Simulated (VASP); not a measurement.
# EuRu3 (Pm-3m) in VASP: notebook

The runs below take EuRu3 through single point, with PBE+U.

All numbers are computed with VASP 6.6.1; they aren't measurements. Logs are shortened: lines on timing, memory, paths and dates and some standing lists are left out, and cuts for length are marked.

### Step 1. The cell of the first run

Symmetry: Pm-3m, No. 221, cubic system. The conventional cell has a = 4.136 Å, b = 4.136 Å, c = 4.136 Å, α = 90.00°, β = 90.00°, γ = 90.00°. Eu (site symmetry m-3m) has 12 Ru at 2.92 Å within 3.9 Å. Within 3.9 Å of Ru (site symmetry 4/mmm) lie 4 Eu at 2.92 Å and 8 Ru at 2.92 Å.

### Step 2. Single point, PBE+U, collinear spin, ferrimagnetic start (17.69 Å³/atom)

INCAR

```
SYSTEM = EuRu3
ALGO = All
EDIFF = 1E-6
ENCUT = 690
GGA = PE
GGA_COMPAT = .FALSE.
ISEARCH = 1
ISIF = 2
ISMEAR = 0
ISPIN = 2
KPAR = 4
LASPH = .TRUE.
LCHARG = .FALSE.
LDAU = .TRUE.
LDAUJ = 0 0
LDAUL = 3 -1
LDAUPRINT = 1
LDAUTYPE = 2
LDAUU = 6 0
LMAXMIX = 6
LORBIT = 11
LREAL = .FALSE.
LWAVE = .FALSE.
MAGMOM = 7.29 -0.77 -0.77 -0.77
NBANDS = 42
NELM = 300
PREC = Accurate
SIGMA = 0.05
```

KPOINTS

```
k-points
0
G
  4 4 4
  0 0 0
```

POSCAR

```
EuRu3
1.0
    4.1364030781      0.0000000000      0.0000000000
    0.0000000000      4.1364030781      0.0000000000
    0.0000000000      0.0000000000      4.1364030781
Eu Ru
1 3
Direct
    0.0000000000      0.0000000000      0.0000000000
    0.0000000000      0.5000000000      0.5000000000
    0.5000000000      0.5000000000      0.0000000000
    0.5000000000      0.0000000000      0.5000000000
```

Potentials or basis: VASP PAW PBE potentials, release 64 (Eu, Ru_pv).

Started as:

```console
cat potpaw_PBE.64/Eu/POTCAR potpaw_PBE.64/Ru_pv/POTCAR > POTCAR
mpirun -np 4 vasp_std > vasp.out
```

OUTCAR:

```text
SYSTEM = EuRu3
   EDIFF = 1E-6
   ENCUT = 690
   GGA = PE
   ISIF = 2
   ISMEAR = 0
   ISPIN = 2
   LASPH = .TRUE.
   LORBIT = 11
   LREAL = .FALSE.
   NELM = 300
   PREC = Accurate

 ion  position               nearest neighbor table
   1  0.000  0.000  0.000-   2 2.92   3 2.92   4 2.92   2 2.92   4 2.92   2 2.92   3 2.92   2 2.92
                             3 2.92   4 2.92   4 2.92   3 2.92
   2  0.000  0.500  0.500-   1 2.92   3 2.92   4 2.92   1 2.92   3 2.92   1 2.92   4 2.92   1 2.92
                             3 2.92   4 2.92   3 2.92   4 2.92
   3  0.500  0.500  0.000-   1 2.92   2 2.92   4 2.92   2 2.92   4 2.92   1 2.92   4 2.92   4 2.92
                             1 2.92   2 2.92   2 2.92   1 2.92
   4  0.500  0.000  0.500-   1 2.92   2 2.92   3 2.92   1 2.92   3 2.92   2 2.92   3 2.92   3 2.92
                             1 2.92   2 2.92   1 2.92   2 2.92

  LATTYP: Found a simple cubic cell.
 ALAT       =     4.1364030781

  Lattice vectors:

 A1 = (   4.1364030781,   0.0000000000,   0.0000000000)
 A2 = (   0.0000000000,   4.1364030781,   0.0000000000)
 A3 = (   0.0000000000,   0.0000000000,   4.1364030781)

Analysis of symmetry for initial positions (statically):
=====================================================================
 Subroutine PRICEL returns:
 Original cell was already a primitive cell.

 Routine SETGRP: Setting up the symmetry group for a
 simple cubic supercell.

 Subroutine GETGRP returns: Found 48 space group operations
 (whereof 48 operations were pure point group operations)
 out of a pool of 48 trial point group operations.

The static configuration has the point symmetry O_h .

Analysis of symmetry for dynamics (positions and initial velocities):
=====================================================================
 Subroutine PRICEL returns:
 Original cell was already a primitive cell.

 Routine SETGRP: Setting up the symmetry group for a
 simple cubic supercell.

 Subroutine GETGRP returns: Found 48 space group operations
 (whereof 48 operations were pure point group operations)
 out of a pool of 48 trial point group operations.

The dynamic configuration has the point symmetry O_h .

[... 182 lines left out ...]
  o =  0.9759  v =  0.0000 -0.0000 -0.0000  0.9874 -0.0968  0.0000  0.1250  0.0000  0.0000  0.0000  0.0000  0.0000  0.0000  0.0000      0.0000  0.0000  0.0000  0.0000  0.0000  0.0000  0.0000  0.0000  0.0000  0.0000  0.0000  0.0000  0.0000  0.0000
  o =  0.9886  v =  0.0000 -1.0000  0.0000 -0.0000 -0.0000  0.0000  0.0000  0.0000  0.0000  0.0000  0.0000  0.0000  0.0000  0.0000      0.0000  0.0000  0.0000  0.0000  0.0000  0.0000  0.0000  0.0000  0.0000  0.0000  0.0000  0.0000  0.0000  0.0000

 number of electron      59.0000019 magnetization       4.6525630

 Free energy of the ion-electron system (eV)
  ---------------------------------------------------
  ext. energy  EPLUGINS =         0.00000000
  ---------------------------------------------------
  free energy    TOTEN  =       -35.29780223 eV

  energy without entropy =      -35.28902176  energy(sigma->0) =      -35.29341199

 E-fermi :   7.7725     XC(G=0): -12.6237

 val. band max:        7.7272859418   @ k =   0.2500   0.2500   0.2500
 cond. band min:       7.7792834151   @ k =   0.2500   0.2500   0.0000
 fundamental gap:      0.0519974733
 Fermi energy:         7.7725237282

 spin component 1

 k-point     1 :       0.0000    0.0000    0.0000
  band No.  band energies     occupation
      1     -34.1510      1.00000
      2     -34.1510      1.00000
      3     -34.1510      1.00000
      4     -33.9436      1.00000
      5     -33.9436      1.00000
      6     -33.9436      1.00000
[... 429 lines left out ...]
     40      12.3554      0.00000
     41      12.3544      0.00000
 Fermi energy:         7.7725237282

 spin component 2

 k-point     1 :       0.0000    0.0000    0.0000
  band No.  band energies     occupation
      1     -34.6875      1.00000
      2     -34.6875      1.00000
      3     -34.6875      1.00000
      4     -34.4603      1.00000
      5     -34.4603      1.00000
      6     -34.4603      1.00000
[... 429 lines left out ...]
     40      16.4555      0.00000
     41      16.4555      0.00000
 [bands above 41 left out]

------------------------ aborting loop because EDIFF is reached ----------------------------------------

  FORCE on cell =-STRESS in cart. coord.  units (eV):
  Direction    XX          YY          ZZ          XY          YZ          ZX
  --------------------------------------------------------------------------------------
  -------------------------------------------------------------------------------------
  Total       -2.1742528     -2.1742528     -2.1742528      0.0000000      0.0000000     -0.0000000
  in kB      -49.2211850    -49.2211850    -49.2211850      0.0000000      0.0000000     -0.0000000
  external PRESSURE =     -49.2211850 kB  Pullay stress =       0.0000000 kB

 VOLUME and BASIS-vectors are now :
 -----------------------------------------------------------------------------
  energy-cutoff  :      690.00
  volume of cell :       70.77
      direct lattice vectors                 reciprocal lattice vectors
     4.136403078  0.000000000  0.000000000     0.241755937  0.000000000  0.000000000
     0.000000000  4.136403078  0.000000000     0.000000000  0.241755937  0.000000000
     0.000000000  0.000000000  4.136403078     0.000000000  0.000000000  0.241755937

 POSITION                                       TOTAL-FORCE (eV/Angst)
 -----------------------------------------------------------------------------------
      0.00000      0.00000      0.00000         0.000000      0.000000      0.000000
      0.00000      2.06820      2.06820         0.000000      0.000000      0.000000
      2.06820      2.06820      0.00000         0.000000      0.000000      0.000000
      2.06820      0.00000      2.06820         0.000000      0.000000      0.000000
 -----------------------------------------------------------------------------------
    total drift:                                0.000000      0.000000      0.000000

  FREE ENERGIE OF THE ION-ELECTRON SYSTEM (eV)
  ---------------------------------------------------
  free  energy   TOTEN  =       -35.2978022282 eV

  energy  without entropy=      -35.2890201435  energy(sigma->0) =      -35.29341119

 total charge

# of ion       s       p       d       f       tot
--------------------------------------------------
    1        2.085   5.747   0.664   6.531  15.026
    2        0.360   6.142   5.979   0.000  12.481
    3        0.360   6.142   5.979   0.000  12.481
    4        0.360   6.142   5.979   0.000  12.481
--------------------------------------------------
tot          3.164  24.172  18.602   6.531  52.469

 magnetization (x)

# of ion       s       p       d       f       tot
--------------------------------------------------
    1        0.001  -0.097   0.108   6.459   6.471
    2       -0.001   0.006  -0.694   0.000  -0.688
    3       -0.001   0.006  -0.694   0.000  -0.688
    4       -0.001   0.006  -0.694   0.000  -0.688
--------------------------------------------------
tot         -0.001  -0.078  -1.973   6.459   4.406
```

stdout:

```text
POSCAR found type information on POSCAR EuRu
 POSCAR found :  2 types and       4 ions
 scaLAPACK will be used
 LDA part: xc-table for (Slater+PW92), standard interpolation
[... 97 lines left out ...]
 gam= 0.909 trial= 0.396  step=  0.4207 mean=  0.3964
 gam= 0.770 g(H,U,f)=  0.805E-04 0.595E-05 0.119E-05 ort(H,U,f) = 0.864E-05-0.343E-05-0.235E-05
 gam= 0.770 trial= 0.399  step=  0.5230 mean=  0.3988
 gam= 0.870 g(H,U,f)=  0.725E-04 0.356E-05 0.174E-06 ort(H,U,f) = 0.155E-05-0.219E-05 0.230E-06
 gam= 0.870 trial= 0.411  step=  0.4653 mean=  0.4112
 gam= 0.000 g(H,U,f)=  0.498E-04 0.554E-05 0.160E-05 ort(H,U,f) = 0.578E-05-0.265E-05-0.129E-05
 gam= 0.000 trial= 0.417  step=  0.2994 mean=  0.4166
 gam= 0.807 g(H,U,f)=  0.353E-04 0.978E-05 0.849E-06 ort(H,U,f) = 0.390E-05-0.431E-05-0.
```

Run time: 2 min. Hardware: 4 MPI ranks of Intel Xeon 6975P-C (Granite Rapids), shared host; peak memory 0.36 GiB.

Results:

```
Free energy                                           : -35.2978 eV
Pressure                                              : -4.9 GPa
Net moment                                            : 4.65 μB per cell
Site moments                                          : Eu +6.47; Ru -0.69 μB
Valence electrons inside the program's atomic spheres : Eu 15.03; Ru 12.48
```

Eigenvalues of the final occupation matrices:
```tsv
site	spin	trace	eigenvalues
site 1 f	1	6.50	0.86 0.86 0.86 0.98 0.98 0.98 0.99
site 1 f	2	0.04	0.00 0.00 0.00 0.01 0.01 0.01 0.01
```

Caveat: the k points lie up to 0.38 Å⁻¹ apart; spin-orbit coupling is left out, which moves the levels of the heavy elements. The state reached can hang on the start; a lower one may exist.

### Step 3. Single point, PBE+U, collinear spin, ferrimagnetic start (17.04 Å³/atom)

This run uses another cell than the first one, of 17.04 Å³/atom.

INCAR

```
SYSTEM = EuRu3
PREC = Accurate
ENCUT = 690
EDIFF = 1E-6
ISMEAR = 0
SIGMA = 0.05
LREAL = .FALSE.
LASPH = .TRUE.
NELM = 300
ALGO = All
ISIF = 2
LWAVE = .FALSE.
LCHARG = .TRUE.
ISPIN = 2
MAGMOM = 7.25 -0.69 -0.69 -0.69
LORBIT = 11
LMAXMIX = 6
LDAU = .TRUE.
LDAUTYPE = 2
LDAUL = 3 -1
LDAUU = 6 0
LDAUJ = 0 0
LDAUPRINT = 1
GGA = PE
LVHAR = .TRUE.
NBANDS = 42
GGA_COMPAT = .FALSE.
ISEARCH = 1
KPAR = 4
```

KPOINTS

```
regular mesh
0
G
  8 8 8
  0 0 0
```

POSCAR

```
EuRu3
1.0
    4.0845515923      0.0000000000      0.0000000000
    0.0000000000      4.0845515923      0.0000000000
    0.0000000000      0.0000000000      4.0845515923
Eu Ru
1 3
Direct
    0.0000000000      0.0000000000      0.0000000000
    0.0000000000      0.5000000000      0.5000000000
    0.5000000000      0.5000000000      0.0000000000
    0.5000000000      0.0000000000      0.5000000000
```

Potentials or basis: VASP PAW PBE potentials, release 64 (Eu, Ru_pv).

Started as:

```console
cat potpaw_PBE.64/Eu/POTCAR potpaw_PBE.64/Ru_pv/POTCAR > POTCAR
mpirun -np 4 vasp_std > vasp.out
```

OUTCAR:

```text
SYSTEM = EuRu3
   PREC = Accurate
   ENCUT = 690
   EDIFF = 1E-6
   ISMEAR = 0
   LREAL = .FALSE.
   LASPH = .TRUE.
   NELM = 300
   ISIF = 2
   ISPIN = 2
   LORBIT = 11
   GGA = PE

 ion  position               nearest neighbor table
   1  0.000  0.000  0.000-   2 2.89   3 2.89   4 2.89   2 2.89   4 2.89   2 2.89   3 2.89   2 2.89
                             3 2.89   4 2.89   4 2.89   3 2.89
   2  0.000  0.500  0.500-   1 2.89   3 2.89   4 2.89   1 2.89   3 2.89   1 2.89   4 2.89   1 2.89
                             3 2.89   4 2.89   3 2.89   4 2.89
   3  0.500  0.500  0.000-   1 2.89   2 2.89   4 2.89   2 2.89   4 2.89   1 2.89   4 2.89   4 2.89
                             1 2.89   2 2.89   2 2.89   1 2.89
   4  0.500  0.000  0.500-   1 2.89   2 2.89   3 2.89   1 2.89   3 2.89   2 2.89   3 2.89   3 2.89
                             1 2.89   2 2.89   1 2.89   2 2.89

  LATTYP: Found a simple cubic cell.
 ALAT       =     4.0845515923

  Lattice vectors:

 A1 = (   4.0845515923,   0.0000000000,   0.0000000000)
 A2 = (   0.0000000000,   4.0845515923,   0.0000000000)
 A3 = (   0.0000000000,   0.0000000000,   4.0845515923)

Analysis of symmetry for initial positions (statically):
=====================================================================
 Subroutine PRICEL returns:
 Original cell was already a primitive cell.

 Routine SETGRP: Setting up the symmetry group for a
 simple cubic supercell.

 Subroutine GETGRP returns: Found 48 space group operations
 (whereof 48 operations were pure point group operations)
 out of a pool of 48 trial point group operations.

The static configuration has the point symmetry O_h .

Analysis of symmetry for dynamics (positions and initial velocities):
=====================================================================
 Subroutine PRICEL returns:
 Original cell was already a primitive cell.
[... 213 lines left out ...]
  ---------------------------------------------------
  ext. energy  EPLUGINS =         0.00000000
  ---------------------------------------------------
  free energy    TOTEN  =       -35.38275171 eV

  energy without entropy =      -35.37726746  energy(sigma->0) =      -35.38000958

 E-fermi :   8.2452     XC(G=0): -12.8450

 val. band max:        8.2330554831   @ k =   0.2500   0.2500   0.0000
 cond. band min:       8.2464136472   @ k =   0.5000   0.1250   0.0000
 fundamental gap:      0.0133581641
 Fermi energy:         8.2452228389

 spin component 1

 k-point     1 :       0.0000    0.0000    0.0000
  band No.  band energies     occupation
      1     -33.7811      1.00000
      2     -33.7811      1.00000
      3     -33.7811      1.00000
      4     -33.5261      1.00000
      5     -33.5261      1.00000
      6     -33.5261      1.00000
[... 2105 lines left out ...]
     40      16.9695      0.00000
     41      17.1368      0.00000

 [... further k-points ...]

 [bands above 41 left out]

------------------------ aborting loop because EDIFF is reached ----------------------------------------

  FORCE on cell =-STRESS in cart. coord.  units (eV):
  Direction    XX          YY          ZZ          XY          YZ          ZX
  --------------------------------------------------------------------------------------
  -------------------------------------------------------------------------------------
  Total       -0.0727337     -0.0727337     -0.0727337     -0.0000000      0.0000000     -0.0000000
  in kB       -1.7100661     -1.7100661     -1.7100661     -0.0000000      0.0000000     -0.0000000
  external PRESSURE =      -1.7100661 kB  Pullay stress =       0.0000000 kB

 VOLUME and BASIS-vectors are now :
 -----------------------------------------------------------------------------
  energy-cutoff  :      690.00
  volume of cell :       68.14
      direct lattice vectors                 reciprocal lattice vectors
     4.084551592  0.000000000  0.000000000     0.244824916  0.000000000  0.000000000
     0.000000000  4.084551592  0.000000000     0.000000000  0.244824916  0.000000000
     0.000000000  0.000000000  4.084551592     0.000000000  0.000000000  0.244824916

 POSITION                                       TOTAL-FORCE (eV/Angst)
 -----------------------------------------------------------------------------------
      0.00000      0.00000      0.00000         0.000000      0.000000      0.000000
      0.00000      2.04228      2.04228         0.000000      0.000000      0.000000
      2.04228      2.04228      0.00000         0.000000      0.000000      0.000000
      2.04228      0.00000      2.04228         0.000000      0.000000      0.000000
 -----------------------------------------------------------------------------------
    total drift:                                0.000000      0.000000      0.000000

  FREE ENERGIE OF THE ION-ELECTRON SYSTEM (eV)
  ---------------------------------------------------
  free  energy   TOTEN  =       -35.3827517073 eV

  energy  without entropy=      -35.3772665934  energy(sigma->0) =      -35.38000915

 total charge

# of ion       s       p       d       f       tot
--------------------------------------------------
    1        2.089   5.751   0.716   6.519  15.075
    2        0.368   6.151   6.012   0.000  12.531
    3        0.368   6.151   6.012   0.000  12.531
    4        0.368   6.151   6.012   0.000  12.531
--------------------------------------------------
tot          3.192  24.206  18.752   6.519  52.669

 magnetization (x)

# of ion       s       p       d       f       tot
--------------------------------------------------
    1        0.001  -0.098   0.112   6.437   6.452
    2       -0.002   0.002  -0.594   0.000  -0.593
    3       -0.002   0.002  -0.594   0.000  -0.593
    4       -0.002   0.002  -0.594   0.000  -0.593
--------------------------------------------------
tot         -0.006  -0.091  -1.669   6.437   4.671
```

OSZICAR:

```text
N       E                     dE             d eps       ncg     rms           ort
DAV:   1     0.661857983249E+03    0.66186E+03   -0.37438E+04  1470   0.750E+03
[... 15 lines left out ...]
CGA:  67    -0.353827451882E+02   -0.18264E-05   -0.17889E-05  1470   0.128E-04  -0.846E-06
CGA:  68    -0.353827469616E+02   -0.17733E-05   -0.17803E-05  1470   0.868E-05   0.174E-06
CGA:  69    -0.353827483592E+02   -0.13976E-05   -0.14026E-05  1470   0.935E-05   0.183E-06
CGA:  70    -0.353827497499E+02   -0.13908E-05   -0.13425E-05  1470   0.803E-05  -0.107E-05
CGA:  71    -0.353827510507E+02   -0.13007E-05   -0.13007E-05  1470   0.628E-05  -0.412E-06
CGA:  72    -0.353827517073E+02   -0.65666E-06   -0.68116E-06  1470   0.448E-05   0.361E-06
   1 F= -.35382752E+02 E0= -.35380009E+02  d E =-.548511E-02  mag=     4.8816
```

Wall time 4.8 min (4 MPI ranks of Intel Xeon Platinum 8488C (Sapphire Rapids), shared host); peak memory 0.66 GiB.

Results:

```
Free energy                                           : -35.3828 eV
Pressure                                              : -0.2 GPa
Net moment                                            : 4.88 μB per cell
Site moments                                          : Eu +6.45; Ru -0.59 μB
Valence electrons inside the program's atomic spheres : Eu 15.07; Ru 12.53
```

Levels at points of the mesh, in eV from the Fermi level:
Spin up:
```csv
k point,band 29,band 30,band 31,band 32,band 33,band 34,band 35,band 36
"(0.00, 0.00, 0.00)",-0.83,-0.83,0.83,0.83,1.69,2.06,2.06,2.06
"(0.50, 0.00, 0.00)",-1.03,-1.03,-0.22,0.03,0.40,0.42,0.42,1.14
"(0.50, 0.50, 0.00)",-0.97,-0.96,-0.96,-0.53,0.01,0.04,0.04,0.25
"(0.50, 0.50, 0.50)",-0.83,-0.83,-0.31,-0.31,1.11,1.70,1.70,1.70
```
Spin down:
| k point | band 23 | band 24 | band 25 | band 26 | band 27 | band 28 | band 29 | band 30 | band 31 | band 32 |
| --- | --- | --- | --- | --- | --- | --- | --- | --- | --- | --- |
| (0.00, 0.00, 0.00) | -1.18 | 0.28 | 0.28 | 1.23 | 1.71 | 1.71 | 1.71 | 4.55 | 4.55 | 4.55 |
| (0.50, 0.00, 0.00) | -1.87 | -0.65 | -0.45 | -0.35 | -0.35 | -0.35 | 0.48 | 1.71 | 3.89 | 3.89 |
| (0.50, 0.50, 0.00) | -1.46 | -1.42 | -0.93 | -0.77 | -0.77 | -0.30 | -0.08 | 0.33 | 3.95 | 3.95 |
| (0.50, 0.50, 0.50) | -1.27 | -0.70 | -0.70 | 0.81 | 1.31 | 1.31 | 1.31 | 3.56 | 3.56 | 3.56 |

Eigenvalues of the final occupation matrices:
```csv
site,spin,trace,eigenvalues
site 1 f,1,6.49,0.86 0.86 0.86 0.98 0.98 0.98 0.98
site 1 f,2,0.04,0.00 0.00 0.00 0.01 0.01 0.01 0.01
```

Caveat: spin-orbit coupling is left out, which moves the levels of the heavy elements.
